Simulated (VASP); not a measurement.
# Re (Im-3m) in VASP: further runs, part 2 of 2

VASP 6.6.1. The steps go on from the part before.

### Step 3. Single point, PBE (volume scaled by 1.06)

File INCAR:

```
PREC = Accurate ; ENCUT = 520
EDIFF = 1E-7 ; ISMEAR = -1
SIGMA = 0.05 ; LREAL = False
LASPH = True ; NELM = 60
ALGO = Normal ; ISIF = 2
LWAVE = False ; LCHARG = True
GGA = PE ; LELF = True
LVHAR = True ; NBANDS = 10
```

File KPOINTS:

```
Automatic mesh
0
Gamma
  15 15 15
```

File POSCAR:

```
Re
1.0
   -1.5875627827      1.5875627827      1.5875627827
    1.5875627827     -1.5875627827      1.5875627827
    1.5875627827      1.5875627827     -1.5875627827
Re
1
Direct
    0.0000000000      0.0000000000      0.0000000000
```

Potentials or basis: VASP PAW PBE potentials, release 64 (Re).

Run with:

```bash
cat potpaw_PBE.64/Re/POTCAR > POTCAR
mpirun -np 1 vasp_std > vasp.out
```

OUTCAR:

```text
PREC = Accurate
   ENCUT = 520
   EDIFF = 1E-7
   ISMEAR = -1
   LREAL = False
   LASPH = True
   NELM = 60
   ISIF = 2
   GGA = PE

 ion  position               nearest neighbor table
   1  0.000  0.000  0.000-

  LATTYP: Found a body centered cubic cell.
 ALAT       =     3.1751255654

  Lattice vectors:

 A1 = (  -1.5875627827,   1.5875627827,   1.5875627827)
 A2 = (   1.5875627827,  -1.5875627827,   1.5875627827)
 A3 = (   1.5875627827,   1.5875627827,  -1.5875627827)

Analysis of symmetry for initial positions (statically):
=====================================================================
 Subroutine PRICEL returns:
 Original cell was already a primitive cell.

 Routine SETGRP: Setting up the symmetry group for a
 body centered cubic supercell.

 Subroutine GETGRP returns: Found 48 space group operations
 (whereof 48 operations were pure point group operations)
 out of a pool of 48 trial point group operations.

The static configuration has the point symmetry O_h .

Analysis of symmetry for dynamics (positions and initial velocities):
=====================================================================
 Subroutine PRICEL returns:
 Original cell was already a primitive cell.

 Routine SETGRP: Setting up the symmetry group for a
 body centered cubic supercell.

 Subroutine GETGRP returns: Found 48 space group operations
 (whereof 48 operations were pure point group operations)
 out of a pool of 48 trial point group operations.

The dynamic configuration has the point symmetry O_h .

 Subroutine INISYM returns: Found 48 space group operations
 (whereof 48 operations are pure point group operations),
 and found     1 'primitive' translations

----------------------------------------------------------------------------------------

                                     Primitive cell

  volume of cell :      16.0049

  direct lattice vectors                    reciprocal lattice vectors
    -1.587562783  1.587562783  1.587562783     0.000000000  0.314948174  0.314948174
     1.587562783 -1.587562783  1.587562783     0.314948174  0.000000000  0.314948174
     1.587562783  1.587562783 -1.587562783     0.314948174  0.314948174  0.000000000

  length of vectors
     2.749739400  2.749739400  2.749739400     0.445403980  0.445403980  0.445403980

  position of ions in fractional coordinates (direct lattice)
     0.000000000  0.000000000  0.000000000

  ion indices of the primitive-cell ions
   primitive index   ion index
                 1           1

----------------------------------------------------------------------------------------

 KPOINTS: Automatic mesh

Automatic generation of k-mesh.
 Grid dimensions read from file:
 generate k-points for:   15   15   15

 Generating k-lattice:

  Cartesian coordinates                     Fractional coordinates (reciprocal lattice)
     0.000000000  0.020996545  0.020996545     0.066666667  0.000000000  0.000000000
     0.020996545  0.000000000  0.020996545     0.000000000  0.066666667  0.000000000
     0.020996545  0.020996545  0.000000000     0.000000000  0.000000000  0.066666667

  Length of vectors
     0.029693599  0.029693599  0.029693599

  Shift w.r.t. Gamma in fractional coordinates (k-lattice)
     0.000000000  0.000000000  0.000000000

 Subroutine IBZKPT returns following result:
 ===========================================

 Found    120 irreducible k-points:

 Following reciprocal coordinates:
            Coordinates               Weight
  0.000000  0.000000  0.000000      1.000000
  0.066667  0.000000  0.000000     12.000000
  0.133333  0.000000  0.000000     12.000000
  0.200000  0.000000  0.000000     12.000000
  0.266667  0.000000  0.000000     12.000000
  0.333333  0.000000  0.000000     12.000000
[... 16 lines left out ...]
  0.333333  0.200000  0.000000     48.000000
  0.400000  0.200000  0.000000     24.000000
 [... further k-points ...]
   k-points           NKPTS =    120   k-points in BZ     NKDIM =    120   number of bands    NBANDS=     10
   number of dos      NEDOS =    301   number of ions     NIONS =      1
   total plane-waves  NPLWV =   8000
   dimension x,y,z NGX =    20 NGY =   20 NGZ =   20
   dimension x,y,z NGXF=    40 NGYF=   40 NGZF=   40
   ions per type =               1
   NGX,Y,Z   is equivalent  to a cutoff of  12.09, 12.09, 12.09 a.u.
   NGXF,Y,Z  is equivalent  to a cutoff of  24.18, 24.18, 24.18 a.u.
 SYSTEM =  unknown system
   PREC   = accura    normal or accurate (medium, high low for compatibility)
   ISTART =      0    job   : 0-new  1-cont  2-samecut
   ICHARG =      2    charge: 1-file 2-atom 10-const
   ISPIN  =      1    spin polarized calculation?
   LNONCOLLINEAR =      F non collinear calculations
   LSORBIT =      F    spin-orbit coupling
   LASPH  =      T    aspherical Exc in radial PAW
   ENCUT  =  520.0 eV  38.22 Ry    6.18 a.u.   5.11  5.11  5.11*2*pi/ulx,y,z
   NELM   =     60;   NELMIN=  2; NELMDL= -5     # of ELM steps
   EDIFF  = 0.1E-06   stopping-criterion for ELM
   LREAL  =      F    real-space projection
   EDIFFG = 0.1E-05   stopping-criterion for IOM
   NSW    =      0    number of steps for IOM
   IBRION =     -1    ionic relax: 0-MD 1-quasi-New 2-CG
   NFREE  =      0    steps in history (QN), initial steepest desc. (CG)
   ISIF   =      2    stress and relaxation
   ISYM   =      2    0-nonsym 1-usesym 2-fastsym
   POTIM  = 0.5000    time-step for ionic-motion
   TEBEG  =    0.0;   TEEND  =   0.0 temperature during run
   PSTRESS=    0.0 pullay stress
   NELECT =       7.0000    total number of electrons
   NUPDOWN=      -1.0000    fix difference up-down
   EMIN   =  10.00;   EMAX   =-10.00  energy-range for DOS
   EFERMI =   0.00;   METHOD = LEGACY
   ISMEAR =    -1;   SIGMA  =   0.05  broadening in eV -4-tet -1-fermi 0-gaus
   EFERMI_NEDOS =   21; number of points for ismear=-14 and -15
   IALGO  =     38    algorithm
   IMIX   =      4    mixing-type and parameters
     AMIX     =   0.40;   BMIX     =  1.00
     AMIX_MAG =   1.60;   BMIX_MAG =  1.00
  volume/ion in A,a.u.               =      16.00       108.01
  Fermi-wavevector in a.u.,A,eV,Ry     =   1.242672  2.348310 21.010584  1.544234
  Thomas-Fermi vector in A             =   2.377017
   LORBIT       =      0    0 simple, 1 ext, 2 COOP (PROOUT), +10 PAW based schemes
   GGA     = PE    functional components
   LHFCALC =     F    Hartree Fock is set to
   AEXX    =    0.0000 exact exchange contribution
   IVDW    =     0    specifies the selected vdW correction
   LEPSILON=     F    determine dielectric tensor
   LRPA    =     F    only Hartree local field effects (RPA)
 non-spin polarized calculation
  energy-cutoff  :      520.00
  volume of cell :       16.00
 maximum number of plane-waves:       444
   NGX = 11   NGY = 11   NGZ = 11

 number of electron       7.0000001 magnetization

 Free energy of the ion-electron system (eV)
  ---------------------------------------------------
  ext. energy  EPLUGINS =         0.00000000
  ---------------------------------------------------
  free energy    TOTEN  =       -12.04598576 eV

  energy without entropy =      -12.03317766  energy(sigma->0) =      -12.03958171

 E-fermi :   7.7348     XC(G=0): -13.2700

 val. band max:        7.7264941207   @ k =  -0.2667   0.2667   0.2000
 cond. band min:       7.7472368289   @ k =   0.1333   0.0667   0.0000
 fundamental gap:      0.0207427081
 Fermi energy:         7.7347699559

 k-point     1 :       0.0000    0.0000    0.0000
  band No.  band energies     occupation
      1      -2.3947      2.00000
      2       5.2946      2.00000
      3       5.2946      2.00000
      4       5.2946      2.00000
      5       8.4282      0.00000
      6       8.4283      0.00000
      7      23.1329      0.00000
      8      23.1329      0.00000
      9      23.1329      0.00000
     10      34.1363      0.00000

 k-point     2 :       0.0667    0.0000    0.0000
  band No.  band energies     occupation
      1      -2.1961      2.00000
      2       5.1874      2.00000
      3       5.2778      2.00000
      4       5.4824      2.00000
      5       8.2731      0.00004
      6       8.4342      0.00000
      7      23.2757      0.00000
      8      23.4646      0.00000
      9      23.5104      0.00000
     10      32.2887      0.00000
[... 274 lines left out ...]
 k-point    24 :       0.4000    0.2000    0.0000
  band No.  band energies     occupation
      1       1.9817      2.00000
      2       3.5513      2.00000
      3       5.4190      2.00000
      4       8.2228      0.00012
      5       9.4287      0.00000
      6      14.1552      0.00000
      7      15.4376      0.00000
      8      19.8756      0.00000
      9      23.0681      0.00000
     10      30.3235      0.00000

 [... further k-points ...]
[... 5 lines left out ...]
  --------------------------------------------------------------------------------------
  -------------------------------------------------------------------------------------
  Total       -1.8696611     -1.8696611     -1.8696611      0.0000000      0.0000000     -0.0000000
  in kB     -187.1633261   -187.1633261   -187.1633261      0.0000000      0.0000000     -0.0000000
  external PRESSURE =    -187.1633261 kB  Pullay stress =       0.0000000 kB

 VOLUME and BASIS-vectors are now :
 -----------------------------------------------------------------------------
  energy-cutoff  :      520.00
  volume of cell :       16.00
      direct lattice vectors                 reciprocal lattice vectors
    -1.587562783  1.587562783  1.587562783     0.000000000  0.314948174  0.314948174
     1.587562783 -1.587562783  1.587562783     0.314948174  0.000000000  0.314948174
     1.587562783  1.587562783 -1.587562783     0.314948174  0.314948174  0.000000000

 POSITION                                       TOTAL-FORCE (eV/Angst)
 -----------------------------------------------------------------------------------
      0.00000      0.00000      0.00000        -0.000000     -0.000000      0.000000
 -----------------------------------------------------------------------------------
    total drift:                                0.000000      0.000000      0.000000

  FREE ENERGIE OF THE ION-ELECTRON SYSTEM (eV)
  ---------------------------------------------------
  free  energy   TOTEN  =       -12.0459857619 eV

  energy  without entropy=      -12.0331776568  energy(sigma->0) =      -12.03958171
```

OSZICAR:

```text
N       E                     dE             d eps       ncg     rms          rms(c)
DAV:   1     0.516546727010E+01    0.51655E+01   -0.33226E+03  3860   0.752E+02
DAV:   2    -0.125325733042E+02   -0.17698E+02   -0.16489E+02  3730   0.159E+02
DAV:   3    -0.128021281728E+02   -0.26955E+00   -0.26598E+00  3942   0.271E+01
DAV:   4    -0.128028587303E+02   -0.73056E-03   -0.73040E-03  3806   0.688E-01
DAV:   5    -0.128028600985E+02   -0.13682E-05   -0.13691E-05  3454   0.212E-02    0.258E+01
DAV:   6    -0.122260611759E+02    0.57680E+00   -0.58181E-01  3792   0.197E+01    0.958E+00
DAV:   7    -0.120521772999E+02    0.17388E+00   -0.38012E-01  3802   0.153E+01    0.103E+00
DAV:   8    -0.120461821474E+02    0.59952E-02   -0.44922E-03  3708   0.698E-01    0.219E-01
DAV:   9    -0.120459781925E+02    0.20395E-03   -0.30272E-04  3720   0.162E-01    0.257E-02
DAV:  10    -0.120459863738E+02   -0.81813E-05   -0.94955E-06  3640   0.213E-02    0.334E-03
DAV:  11    -0.120459860753E+02    0.29855E-06   -0.77776E-08  2444   0.764E-03    0.214E-03
DAV:  12    -0.120459857642E+02    0.31105E-06   -0.44073E-08  1754   0.635E-03    0.169E-04
DAV:  13    -0.120459857619E+02    0.22594E-08   -0.56405E-09  1644   0.107E-03
   1 F= -.12045986E+02 E0= -.12039582E+02  d E =-.128081E-01
```

Run time: 7.4 s. Hardware: 1 thread of Intel Xeon 6975P-C (Granite Rapids), shared host; peak memory 0.13 GiB.

What came out:

- Free energy: -12.0460 eV
- Pressure: -18.7 GPa

Caveat: spin-orbit coupling is left out, which moves the levels of the heavy elements.
